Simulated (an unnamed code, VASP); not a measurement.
# Two plane-wave programs on Sc3NbO2

File INCAR:

```
PREC = Accurate
ENCUT = 520
EDIFF = 1E-6
ISMEAR = 0
SIGMA = 0.1
LREAL = F
LASPH = T
NELM = 150
ALGO = Normal
ISIF = 2
LWAVE = F
LCHARG = T
ISPIN = 2
MAGMOM = 0.29 0.29 0.76 -0.56 -0.01 -0.01
LORBIT = 11
LMAXMIX = 4
GGA = PE
LELF = T
LVHAR = T
NBANDS = 42
```

File KPOINTS:

```
Automatic mesh
0
Gamma
  6 6 4
```

The input POSCAR:

```
Sc3NbO2
1.0
    4.2134038100      0.0000000000      0.0000000000
   -2.1067019000      3.6489147300      0.0000000000
    0.0000000000      0.0000000000      6.6537964900
Sc Nb O
3 1 2
Direct
    0.6666666700      0.3333333300      0.3509370700
    0.3333333300      0.6666666700      0.6490629300
    0.0000000000      0.0000000000      0.5000000000
    0.0000000000      0.0000000000      0.0000000000
    0.6666666700      0.3333333300      0.7525866000
    0.3333333300      0.6666666700      0.2474134000
```

Input for the unnamed code:

```yaml
crystal:
  lattice:
    - [4.21340381, 0.0, 0.0]
    - [-2.1067019, 3.64891473, 0.0]
    - [0.0, 0.0, 6.65379649]
  atoms:
    - { symbol: Sc, position: [0.66666667, 0.33333333, 0.35093707] }
    - { symbol: Sc, position: [0.33333333, 0.66666667, 0.64906293] }
    - { symbol: Sc, position: [0.0, 0.0, 0.5] }
    - { symbol: Nb, position: [0.0, 0.0, 0.0] }
    - { symbol: O, position: [0.66666667, 0.33333333, 0.7525866] }
    - { symbol: O, position: [0.33333333, 0.66666667, 0.2474134] }
basis:
  ecutwfc: 420
kpoints:
  mp_grid: { grid: [6, 6, 4] }
hamiltonian:
  xc: pbe
scf:
  occupations: { method: gaussian, width: 0.1 }
  lower_state_search: "off"
output:
  forces: true
  stress: true
  eigenvalues: true
  populations: true
magnetization:
  spin_polarized: true
```

Change from the starting cell: species swapped into the Li3YBi2 type (P-3m1, No. 164).

Alike in both runs: task single point; functional PBE; k mesh 6 × 6 × 4; occupations gaussian, width 0.1 eV; collinear spin.

|  | VASP | unnamed code |
| --- | --- | --- |
| version | VASP 6.6.1 | unnamed code |
| potentials or method | VASP PAW PBE potentials, release 64 (Sc_sv, Nb_sv, O) | scalar-relativistic, plane waves, PAW |
| plane-wave cutoff (eV) | 520 | 420 |
| valence electrons in the cell | 58 | 58 |

The unnamed code gave:

| Item | Value |
| --- | --- |
| gap on the k mesh at the Fermi level (eV) | none |
| pressure (GPa) | -6.1 |
| traceless stress, the component that is largest in VASP (GPa) | -7.83 |
| rms of the force components (eV/Å) | 1.102 |
| net moment per atom (μB) | 0.18 |
| size of the moment on the site where the two differ most (μB) | 0.69 |

Q: Estimate VASP's values.

A: gap on the k mesh at the Fermi level (eV): none; pressure (GPa): -5.9; traceless stress, the component that is largest in VASP (GPa): -7.90; rms of the force components (eV/Å): 1.106; net moment per atom (μB): 0.18; size of the moment on the site where the two differ most (μB): 0.87.

Site moments also hang on the region over which each program counts them. Atom by atom the forces differ by 0.012 eV/Å (rms over components). A gap of «none» marks a metal or a gap that the smearing closes. With one functional, cell and mesh, what is left measures potentials, basis and numerics. The unnamed code's warnings: no starting moments.

Time and hardware:

- unnamed code: 30 s of wall time on 1 thread of an Intel Xeon at 2.7 GHz, started by `dft run input.yaml --threads 1 --pin off --max-ram 2560MiB --backend cpu --events-out ev --progress --plain --runs-dir out`.

Each run was timed once on a shared host, so it is rough. A run may also have computed things that aren't shown. The unnamed code was a development build. These times show the scale of the cost.
